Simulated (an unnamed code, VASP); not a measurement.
One calculation of HfSiO4, two programs

INCAR

```
SYSTEM = HfSiO4
  ALGO = Normal
  EDIFF = 1E-6
  EDIFFG = -0.005
  ENCUT = 600
  GGA = PE
  IBRION = 2
  ISIF = 3
  ISMEAR = 0
  LASPH = .True.
  LCHARG = .False.
  LREAL = .False.
  LWAVE = .False.
  NELM = 80
  NSW = 80
  PREC = Accurate
  SIGMA = 0.01
```

KPOINTS

```
k-points
0
Gamma
  6 6 6
  0 0 0
```

Contents of POSCAR:

```
HfSiO4
1.0
   -3.2767017000      3.2767017000      2.9822470000
    3.2767017000     -3.2767017000      2.9822470000
    3.2767017000      3.2767017000     -2.9822470000
Hf Si O
2 2 8
Direct
    0.0000000000      0.0000000000      0.0000000000
    0.7500000000      0.2500000000      0.5000000000
    0.2500000000      0.7500000000      0.5000000000
    0.5000000000      0.5000000000      0.0000000000
    0.1340875500      0.3192007700      0.8148867800
    0.0692007700      0.7543139900      0.6851132200
    0.0692007700      0.3840875500      0.3148867800
    0.5043139900      0.3192007700      0.1851132200
    0.6807992300      0.4956860100      0.8148867800
    0.6159124500      0.9307992300      0.6851132200
    0.2456860100      0.9307992300      0.3148867800
    0.6807992300      0.8659124500      0.1851132200
```

Input for the unnamed code:

```yaml
crystal:
  lattice:
    - [-3.2767017, 3.2767017, 2.982247]
    - [3.2767017, -3.2767017, 2.982247]
    - [3.2767017, 3.2767017, -2.982247]
  atoms:
    - { symbol: Hf, position: [0.0, 0.0, 0.0] }
    - { symbol: Hf, position: [0.75, 0.25, 0.5] }
    - { symbol: Si, position: [0.25, 0.75, 0.5] }
    - { symbol: Si, position: [0.5, 0.5, 0.0] }
    - { symbol: O, position: [0.13408755, 0.31920077, 0.81488678] }
    - { symbol: O, position: [0.06920077, 0.75431399, 0.68511322] }
    - { symbol: O, position: [0.06920077, 0.38408755, 0.31488678] }
    - { symbol: O, position: [0.50431399, 0.31920077, 0.18511322] }
    - { symbol: O, position: [0.68079923, 0.49568601, 0.81488678] }
    - { symbol: O, position: [0.61591245, 0.93079923, 0.68511322] }
    - { symbol: O, position: [0.24568601, 0.93079923, 0.31488678] }
    - { symbol: O, position: [0.68079923, 0.86591245, 0.18511322] }
basis:
  ecutwfc: 420
  xc_grid: 2
hamiltonian:
  xc: pbe
  pseudopotentials: { kind: paw, paw: { folder: soft_1 } }
kpoints:
  mp_grid: { grid: [6, 6, 6] }
scf:
  occupations: { method: fixed }
  max_iter: 100
relax:
  f_tol: 0.005
  max_steps: 60
  cell: {}
output:
  forces: true
  stress: true
checkpoint:
  write: "../cell.run"
  compress: false
  write_wavefunctions: false
  write_every: 100000
```

Alike in both runs: task relaxation of cell and atoms; functional PBE; k mesh 6 × 6 × 6; no spin polarisation.

```csv
,VASP,unnamed code
version,VASP 6.6.1,unnamed code
potentials or method,"VASP PAW PBE potentials, release 64 (Hf_pv, Si, O)",plane-wave PAW DFT
plane-wave cutoff (eV),600,420
occupations,"gaussian, width 0.01 eV",fixed
valence electrons in the cell,76,108
```

```csv
,VASP,unnamed code,unnamed code less VASP
relaxed volume (Å³/atom),10.96,11.07,+0.113
relaxed length of the cell vector where the two differ most in proportion (Å),5.560,5.580,+0.0196
```

VASP's potentials hold 76 valence electrons a cell and the unnamed code's 108, so a difference there can come from the potentials and not from the codes.

Neither program's run includes spin-orbit coupling.

Time and hardware:

|  | unnamed code | VASP |
| --- | --- | --- |
| wall time | 37 s | not given |
| run on | 2 threads | 1 core |
| processor | AMD EPYC 7R13 (Zen 3) | Intel Xeon Platinum 8488C (Sapphire Rapids) |
| launch command | `dft run input.yaml --threads 2 --pin off --max-ram 20725MiB --backend cpu --events-out ev --progress --plain --runs-dir out` | `mpirun -np 1 vasp_std > vasp.out` |

Each time is that of a single run on a shared host, so it is rough. The unnamed code's time covers its whole relaxation, of 9 steps. The unnamed code was a development build.
